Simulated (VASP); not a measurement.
# KTaO3 (Pm-3m) in VASP: single point with PBE+D3(BJ)

Aim: the single point of KTaO3 with PBE+D3(BJ).

Program: VASP 6.6.1. These are calculated values, not measurements. Logs are shortened: lines on timing, memory, paths and dates and some standing lists are left out, and cuts for length are marked.

## Step 1: The cell of the first run

Symmetry: Pm-3m, No. 221, cubic system. The conventional cell has a = 4.080 Å, b = 4.080 Å, c = 4.080 Å, α = 90.00°, β = 90.00°, γ = 90.00°. Within 3.8 Å of K (site symmetry m-3m) lie 12 O at 2.88 Å and 8 Ta at 3.53 Å. Within 2.7 Å of Ta (site symmetry m-3m) lie 6 O at 2.04 Å. O (site symmetry 4/mmm) has 2 Ta at 2.04 Å within 2.7 Å.

## Step 2: Single point, PBE+D3(BJ)

The input, INCAR:

```
PREC = Accurate
ENCUT = 600
EDIFF = 1E-6
ISMEAR = 0
SIGMA = 0.05
LREAL = False
LASPH = True
NELM = 120
ALGO = Normal
ISIF = 2
LWAVE = False
LCHARG = False
GGA = PE
IVDW = 12
NBANDS = 27
GGA_COMPAT = False
```

The input, KPOINTS:

```
Automatic mesh
0
Gamma
  4 4 4
```

The input, POSCAR:

```
KTaO3
1.0
    4.0800000000      0.0000000000      0.0000000000
    0.0000000000      4.0800000000      0.0000000000
    0.0000000000      0.0000000000      4.0800000000
K Ta O
1 1 3
Direct
    0.0000000000      0.0000000000      0.0000000000
    0.5000000000      0.5000000000      0.5000000000
    0.5000000000      0.5000000000      0.0000000000
    0.5000000000      0.0000000000      0.5000000000
    0.0000000000      0.5000000000      0.5000000000
```

Potentials or basis: VASP PAW PBE potentials, release 64 (K_sv, Ta_pv, O).

The run is started by

```sh
$ cat potpaw_PBE.64/K_sv/POTCAR potpaw_PBE.64/Ta_pv/POTCAR potpaw_PBE.64/O/POTCAR > POTCAR
$ mpirun -np 1 vasp_std > vasp.out
```

OUTCAR:

```text
PREC = Accurate
   ENCUT = 600
   EDIFF = 1E-6
   ISMEAR = 0
   LREAL = False
   LASPH = True
   NELM = 120
   ISIF = 2
   GGA = PE
   IVDW = 12
 IVDW          = 12

 ion  position               nearest neighbor table
   1  0.000  0.000  0.000-   3 2.88   4 2.88   5 2.88   4 2.88   5 2.88   3 2.88   5 2.88   5 2.88
                             3 2.88   4 2.88   4 2.88   3 2.88   2 3.53   2 3.53   2 3.53   2 3.53
   2  0.500  0.500  0.500-   3 2.04   4 2.04   5 2.04   3 2.04   4 2.04   5 2.04   1 3.53   1 3.53
                             1 3.53   1 3.53   1 3.53   1 3.53   1 3.53   1 3.53
   3  0.500  0.500  0.000-   2 2.04   2 2.04   1 2.88   1 2.88   1 2.88   1 2.88
   4  0.500  0.000  0.500-   2 2.04   2 2.04   1 2.88   1 2.88   1 2.88   1 2.88
   5  0.000  0.500  0.500-   2 2.04   2 2.04   1 2.88   1 2.88   1 2.88   1 2.88

  LATTYP: Found a simple cubic cell.
 ALAT       =     4.0800000000

  Lattice vectors:

 A1 = (   4.0800000000,   0.0000000000,   0.0000000000)
 A2 = (   0.0000000000,   4.0800000000,   0.0000000000)
 A3 = (   0.0000000000,   0.0000000000,   4.0800000000)

Analysis of symmetry for initial positions (statically):
=====================================================================
 Subroutine PRICEL returns:
 Original cell was already a primitive cell.

 Routine SETGRP: Setting up the symmetry group for a
 simple cubic supercell.

 Subroutine GETGRP returns: Found 48 space group operations
 (whereof 48 operations were pure point group operations)
 out of a pool of 48 trial point group operations.

The static configuration has the point symmetry O_h .

Analysis of symmetry for dynamics (positions and initial velocities):
=====================================================================
 Subroutine PRICEL returns:
 Original cell was already a primitive cell.

 Routine SETGRP: Setting up the symmetry group for a
 simple cubic supercell.

 Subroutine GETGRP returns: Found 48 space group operations
 (whereof 48 operations were pure point group operations)
 out of a pool of 48 trial point group operations.

The dynamic configuration has the point symmetry O_h .

 Subroutine INISYM returns: Found 48 space group operations
 (whereof 48 operations are pure point group operations),
 and found     1 'primitive' translations

----------------------------------------------------------------------------------------

                                     Primitive cell

  volume of cell :      67.9173

  direct lattice vectors                    reciprocal lattice vectors
     4.080000000  0.000000000  0.000000000     0.245098039  0.000000000  0.000000000
     0.000000000  4.080000000  0.000000000     0.000000000  0.245098039  0.000000000
     0.000000000  0.000000000  4.080000000     0.000000000  0.000000000  0.245098039

  length of vectors
     4.080000000  4.080000000  4.080000000     0.245098039  0.245098039  0.245098039

  position of ions in fractional coordinates (direct lattice)
     0.000000000  0.000000000  0.000000000
     0.500000000  0.500000000  0.500000000
     0.500000000  0.500000000  0.000000000
     0.500000000  0.000000000  0.500000000
     0.000000000  0.500000000  0.500000000

  ion indices of the primitive-cell ions
   primitive index   ion index
                 1           1
                 2           2
                 3           3
                 4           4
                 5           5

----------------------------------------------------------------------------------------

 KPOINTS: Automatic mesh

Automatic generation of k-mesh.
 Grid dimensions read from file:
 generate k-points for:    4    4    4

 Generating k-lattice:

  Cartesian coordinates                     Fractional coordinates (reciprocal lattice)
     0.061274510  0.000000000  0.000000000     0.250000000  0.000000000  0.000000000
     0.000000000  0.061274510  0.000000000     0.000000000  0.250000000  0.000000000
     0.000000000  0.000000000  0.061274510     0.000000000  0.000000000  0.250000000

  Length of vectors
     0.061274510  0.061274510  0.061274510

  Shift w.r.t. Gamma in fractional coordinates (k-lattice)
     0.000000000  0.000000000  0.000000000

 Subroutine IBZKPT returns following result:
 ===========================================

 Found     10 irreducible k-points:

 Following reciprocal coordinates:
            Coordinates               Weight
  0.000000  0.000000  0.000000      1.000000
  0.250000  0.000000  0.000000      6.000000
  0.500000  0.000000  0.000000      3.000000
  0.250000  0.250000  0.000000     12.000000
  0.500000  0.250000  0.000000     12.000000
  0.500000  0.500000  0.000000      3.000000
  0.250000  0.250000  0.250000      8.000000
  0.500000  0.250000  0.250000     12.000000
  0.500000  0.500000  0.250000      6.000000
  0.500000  0.500000  0.500000      1.000000
   k-points           NKPTS =     10   k-points in BZ     NKDIM =     10   number of bands    NBANDS=     27
   number of dos      NEDOS =    301   number of ions     NIONS =      5
   total plane-waves  NPLWV =  46656
   dimension x,y,z NGX =    36 NGY =   36 NGZ =   36
   dimension x,y,z NGXF=    72 NGYF=   72 NGZF=   72
   ions per type =               1   1   3
   NGX,Y,Z   is equivalent  to a cutoff of  14.67, 14.67, 14.67 a.u.
   NGXF,Y,Z  is equivalent  to a cutoff of  29.34, 29.34, 29.34 a.u.
 SYSTEM =  unknown system
   PREC   = accura    normal or accurate (medium, high low for compatibility)
   ISTART =      0    job   : 0-new  1-cont  2-samecut
   ICHARG =      2    charge: 1-file 2-atom 10-const
   ISPIN  =      1    spin polarized calculation?
   LNONCOLLINEAR =      F non collinear calculations
   LSORBIT =      F    spin-orbit coupling
   LASPH  =      T    aspherical Exc in radial PAW
   ENCUT  =  600.0 eV  44.10 Ry    6.64 a.u.   8.15  8.15  8.15*2*pi/ulx,y,z
   NELM   =    120;   NELMIN=  2; NELMDL= -5     # of ELM steps
   EDIFF  = 0.1E-05   stopping-criterion for ELM
   LREAL  =      F    real-space projection
   EDIFFG = 0.1E-04   stopping-criterion for IOM
   NSW    =      0    number of steps for IOM
   IBRION =     -1    ionic relax: 0-MD 1-quasi-New 2-CG
   NFREE  =      0    steps in history (QN), initial steepest desc. (CG)
   ISIF   =      2    stress and relaxation
   ISYM   =      2    0-nonsym 1-usesym 2-fastsym
   POTIM  = 0.5000    time-step for ionic-motion
   TEBEG  =    0.0;   TEEND  =   0.0 temperature during run
   PSTRESS=    0.0 pullay stress
   NELECT =      38.0000    total number of electrons
   NUPDOWN=      -1.0000    fix difference up-down
   EMIN   =  10.00;   EMAX   =-10.00  energy-range for DOS
   EFERMI =   0.00;   METHOD = LEGACY
   ISMEAR =     0;   SIGMA  =   0.05  broadening in eV -4-tet -1-fermi 0-gaus
   EFERMI_NEDOS =   21; number of points for ismear=-14 and -15
   IALGO  =     38    algorithm
   IMIX   =      4    mixing-type and parameters
     AMIX     =   0.40;   BMIX     =  1.00
     AMIX_MAG =   1.60;   BMIX_MAG =  1.00
  volume/ion in A,a.u.               =      13.58        91.67
  Fermi-wavevector in a.u.,A,eV,Ry     =   1.348991  2.549224 24.759582  1.819778
  Thomas-Fermi vector in A             =   2.476615
   LORBIT       =      0    0 simple, 1 ext, 2 COOP (PROOUT), +10 PAW based schemes
   GGA     = PE    functional components
   LHFCALC =     F    Hartree Fock is set to
   AEXX    =    0.0000 exact exchange contribution
   IVDW    =    12    specifies the selected vdW correction
   LEPSILON=     F    determine dielectric tensor
   LRPA    =     F    only Hartree local field effects (RPA)
 non-spin polarized calculation
 Gauss-broadening in eV      SIGMA  =   0.05
  energy-cutoff  :      600.00
  volume of cell :       67.92
 maximum number of plane-waves:      2301
 NGX is ok and might be reduce to    36
   NGX = 17   NGY = 17   NGZ = 17

 number of electron      37.9999987 magnetization

 Free energy of the ion-electron system (eV)
  ---------------------------------------------------
  ext. energy  EPLUGINS =         0.00000000
  ---------------------------------------------------
  free energy    TOTEN  =       -40.99968272 eV

  energy without entropy =      -40.99968272  energy(sigma->0) =      -40.99968272

 E-fermi :   1.7077     XC(G=0): -10.5228

 val. band max:        1.3535113746   @ k =   0.5000   0.5000   0.5000
 cond. band min:       3.3575665803   @ k =   0.0000   0.0000   0.0000
 fundamental gap:      2.0040552057
 Fermi energy:         1.7077383773

 k-point     1 :       0.0000    0.0000    0.0000
  band No.  band energies     occupation
      1     -33.1046      2.00000
      2     -33.1046      2.00000
      3     -33.1046      2.00000
      4     -26.0363      2.00000
      5     -15.9534      2.00000
      6     -15.2736      2.00000
[... 19 lines left out ...]
     26       9.4147      0.00000
     27       9.4147      0.00000

 k-point     2 :       0.2500    0.0000    0.0000
  band No.  band energies     occupation
      1     -33.1366      2.00000
      2     -33.1034      2.00000
      3     -33.1034      2.00000
      4     -26.0270      2.00000
      5     -15.8486      2.00000
      6     -15.2644      2.00000
[... 19 lines left out ...]
     26      10.0431      0.00000
     27      10.2310      0.00000

 k-point     3 :       0.5000    0.0000    0.0000
  band No.  band energies     occupation
      1     -33.1683      2.00000
      2     -33.1022      2.00000
      3     -33.1022      2.00000
      4     -26.0176      2.00000
      5     -15.8263      2.00000
      6     -15.2551      2.00000
[... 19 lines left out ...]
     26      10.7294      0.00000
     27      11.7233      0.00000

 k-point     4 :       0.2500    0.2500    0.0000
  band No.  band energies     occupation
      1     -33.1355      2.00000
      2     -33.1351      2.00000
      3     -33.1023      2.00000
      4     -26.0196      2.00000
      5     -15.6750      2.00000
      6     -15.0547      2.00000
[... 19 lines left out ...]
     26      10.5544      0.00000
     27      10.8567      0.00000

 k-point     5 :       0.5000    0.2500    0.0000
  band No.  band energies     occupation
      1     -33.1668      2.00000
      2     -33.1340      2.00000
      3     -33.1011      2.00000
      4     -26.0123      2.00000
      5     -15.6087      2.00000
      6     -15.0164      2.00000
[... 19 lines left out ...]
     26      11.2826      0.00000
     27      11.7561      0.00000

 k-point     6 :       0.5000    0.5000    0.0000
  band No.  band energies     occupation
      1     -33.1654      2.00000
      2     -33.1654      2.00000
      3     -33.0999      2.00000
      4     -26.0069      2.00000
      5     -15.4971      2.00000
      6     -14.6119      2.00000
[... 19 lines left out ...]
     26      12.6828      0.00000
     27      12.6828      0.00000

 k-point     7 :       0.2500    0.2500    0.2500
  band No.  band energies     occupation
      1     -33.1344      2.00000
      2     -33.1339      2.00000
      3     -33.1339      2.00000
      4     -26.0132      2.00000
      5     -15.3657      2.00000
      6     -14.9407      2.00000
[... 19 lines left out ...]
     26      11.1083      0.00000
     27      11.1083      0.00000

 k-point     8 :       0.5000    0.2500    0.2500
  band No.  band energies     occupation
      1     -33.1654      2.00000
      2     -33.1329      2.00000
      3     -33.1326      2.00000
      4     -26.0068      2.00000
      5     -15.2389      2.00000
      6     -14.9211      2.00000
[... 19 lines left out ...]
     26      11.3895      0.00000
     27      11.7529      0.00000

 k-point     9 :       0.5000    0.5000    0.2500
  band No.  band energies     occupation
      1     -33.1640      2.00000
      2     -33.1640      2.00000
      3     -33.1315      2.00000
      4     -26.0013      2.00000
      5     -15.0536      2.00000
      6     -14.5793      2.00000
[... 19 lines left out ...]
     26      11.3017      0.00000
     27      12.0680      0.00000

 k-point    10 :       0.5000    0.5000    0.5000
  band No.  band energies     occupation
      1     -33.1628      2.00000
      2     -33.1628      2.00000
      3     -33.1627      2.00000
      4     -25.9957      2.00000
      5     -14.5455      2.00000
      6     -14.5455      2.00000
[... 19 lines left out ...]
     26      11.8147      0.00000
     27      12.8955      0.00000

------------------------ aborting loop because EDIFF is reached ----------------------------------------

 Edisp (eV)   -1.10072

 E8    (eV) :    -0.4903

  FORCE on cell =-STRESS in cart. coord.  units (eV):
  Direction    XX          YY          ZZ          XY          YZ          ZX
  --------------------------------------------------------------------------------------
  -------------------------------------------------------------------------------------
  Total      -3.98670    -3.98670    -3.98670    -0.00000     0.00000     0.00000
  in kB     -94.04665   -94.04665   -94.04665    -0.00000     0.00000     0.00000
  external pressure =      -94.05 kB  Pullay stress =        0.00 kB

 VOLUME and BASIS-vectors are now :
 -----------------------------------------------------------------------------
  energy-cutoff  :      600.00
  volume of cell :       67.92
      direct lattice vectors                 reciprocal lattice vectors
     4.080000000  0.000000000  0.000000000     0.245098039  0.000000000  0.000000000
     0.000000000  4.080000000  0.000000000     0.000000000  0.245098039  0.000000000
     0.000000000  0.000000000  4.080000000     0.000000000  0.000000000  0.245098039

 POSITION                                       TOTAL-FORCE (eV/Angst)
 -----------------------------------------------------------------------------------
      0.00000      0.00000      0.00000         0.000000      0.000000      0.000000
      2.04000      2.04000      2.04000         0.000000      0.000000      0.000000
      2.04000      2.04000      0.00000         0.000000      0.000000      0.000000
      2.04000      0.00000      2.04000         0.000000      0.000000      0.000000
      0.00000      2.04000      2.04000         0.000000      0.000000      0.000000
 -----------------------------------------------------------------------------------
    total drift:                                0.000000      0.000000      0.000000

  FREE ENERGIE OF THE ION-ELECTRON SYSTEM (eV)
  ---------------------------------------------------
  free  energy   TOTEN  =       -42.1004064961 eV

  energy  without entropy=      -42.1004064961  energy(sigma->0) =      -42.10040650
```

It took 28 s on 1 thread of Intel Xeon (Emerald Rapids), shared host; peak memory 0.22 GiB.

Results:

- Free energy: -42.1004 eV
- Pressure: -9.4 GPa
- Band gap on the k mesh: 2.00 eV (least direct gap 2.64 eV)
- Dispersion energy per atom: -0.220 eV

Caveat: the cell stands under tension; spin-orbit coupling is left out, which moves the levels of the heavy elements. A k mesh can miss the band edges.
